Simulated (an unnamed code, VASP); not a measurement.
# Two plane-wave programs on ZnSe

Contents of POSCAR:

```
ZnSe
1.0
    3.3251530459      0.0000000000      0.0000000000
    0.0000000000      3.3251530459      0.0000000000
    0.0000000000      0.0000000000      3.3251530459
Zn Se
1 1
Direct
    0.0000000000      0.0000000000      0.0000000000
    0.5000000000      0.5000000000      0.5000000000
```

File INCAR.step1:

```
SYSTEM = ZnSe
PREC = Accurate ; ENCUT = 400
EDIFF = 1E-5 ; ISMEAR = -1
SIGMA = 0.02 ; LREAL = .FALSE.
LASPH = .TRUE. ; NELM = 120
ALGO = Normal ; ISIF = 2
LWAVE = .TRUE. ; GGA = PE
NBANDS = 16 ; GGA_COMPAT = .FALSE.
```

The input INCAR.step2:

```
SYSTEM = ZnSe
PREC = Accurate ; ENCUT = 400
EDIFF = 1E-6 ; ISMEAR = -1
SIGMA = 0.02 ; LREAL = .FALSE.
LASPH = .TRUE. ; NELM = 120
ALGO = Normal ; ISIF = 2
LWAVE = .FALSE. ; LCHARG = .TRUE.
GGA = PE ; LHFCALC = .TRUE.
AEXX = 0.75 ; HFSCREEN = 0.3
PRECFOCK = Normal ; LELF = .TRUE.
LVHAR = .TRUE. ; ISTART = 1
NBANDS = 16 ; GGA_COMPAT = .FALSE.
```

The input KPOINTS:

```
Automatic mesh
0
G
  4 4 4
  0 0 0
```

Input for the unnamed code:

```yaml
crystal:
  lattice:
    - [3.3251530459, 0.0, 0.0]
    - [0.0, 3.3251530459, 0.0]
    - [0.0, 0.0, 3.3251530459]
  atoms:
    - { symbol: Zn, position: [0.0, 0.0, 0.0] }
    - { symbol: Se, position: [0.5, 0.5, 0.5] }
kpoints:
  mp_grid: { grid: [4, 4, 4] }
hamiltonian:
  xc: { exchange: pbe, correlation: pbe, exx: { coeff: 0.75, omega: 0.3 } }
scf:
  occupations: { method: fermi_dirac, width: 0.02 }
  n_extra_bands: 4
output:
  forces: true
  stress: true
  eigenvalues: true
```

Alike in both runs: task single point; functional PBE-based screened hybrid with a share of 0.75 of exact exchange and HFSCREEN = 0.3; k mesh 4 × 4 × 4; occupations fermi-dirac, width 0.02 eV; no spin polarisation.

```csv
,VASP,unnamed code
version,VASP 6.6.1,unnamed code
potentials or method,"VASP PAW PBE potentials, release 64 (Zn, Se)",plane waves
plane-wave cutoff (eV),400,420
valence electrons in the cell,18,28
```

VASP gave:

| Quantity | Value |
| --- | --- |
| pressure (GPa) | -1.9 |

**Question.** Which values does the unnamed code return?

**Answer.** Pressure (GPa): -0.8.

VASP's potentials were made for PBE, not for PBE-based screened hybrid. The functional is the same, so the differences come from potentials, cutoffs and numerics. VASP's potentials hold 18 valence electrons a cell and the unnamed code's 28, so a difference there can come from the potentials and not from the codes. The unnamed code's warnings: filled band counts differ across k points, stress exchange threshold loose, stress scf threshold loose.

The k mesh is coarse, so the values compare programs but aren't converged.

Time and hardware:

- unnamed code: 19 s of wall time on 4 threads (processor not recorded), started by `dft run input.yaml --threads 4 --pin off --max-ram 3686MiB --backend cpu --events-out ev --progress --plain --runs-dir out`.

Each time is that of a single run on a shared host, so it is rough. A time includes anything else that the run computed. The unnamed code was a development build.
